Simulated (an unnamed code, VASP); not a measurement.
**One calculation of ZrO2, two programs**

```
Zr O
1.0
     0.00000    2.54507    2.54507
     2.54507    0.00000    2.54507
     2.54507    2.54507    0.00000
Zr O
1 2
Direct
  0.00000 0.00000 0.00000
  0.75000 0.75000 0.75000
  0.25000 0.25000 0.25000
```

Alike in both runs: task single point; functional PBE; k mesh 9 × 9 × 9; occupations gaussian, width 0.023 eV; no spin polarisation.

|  | VASP | unnamed code |
| --- | --- | --- |
| version | VASP 6.6.1 | unnamed code |
| potentials or method | VASP PAW PBE potentials, release 64 (Zr_sv, O) | unnamed-code PAW |
| plane-wave cutoff (eV) | 600 | 420 |
| valence electrons in the cell | 24 | 24 |

The unnamed code gave:

- gap on the k mesh at the Fermi level (eV): 3.41
- least direct gap on the mesh (eV): 3.89
- pressure (GPa): 3.7

**Question.** Estimate VASP's values.

**Answer.** gap on the k mesh at the Fermi level (eV): 3.40; least direct gap on the mesh (eV): 3.88; pressure (GPa): 3.8.

Noted on the unnamed code's run: odd divisions of the mesh miss points on the zone boundary, where band edges often lie, so the gap on the mesh can be too wide.

Run times:

- unnamed code: 0.4 s of wall time on 2 threads of an AMD EPYC 9R45 (Zen 5), started by `dft run input.yaml --threads 2 --pin off --max-ram 5632MiB --backend cpu --events-out ev --progress --plain --runs-dir out`.

Each run was timed once on a host shared with other jobs, which can slow it. A run may also have computed things that aren't shown. The unnamed code was a development build.
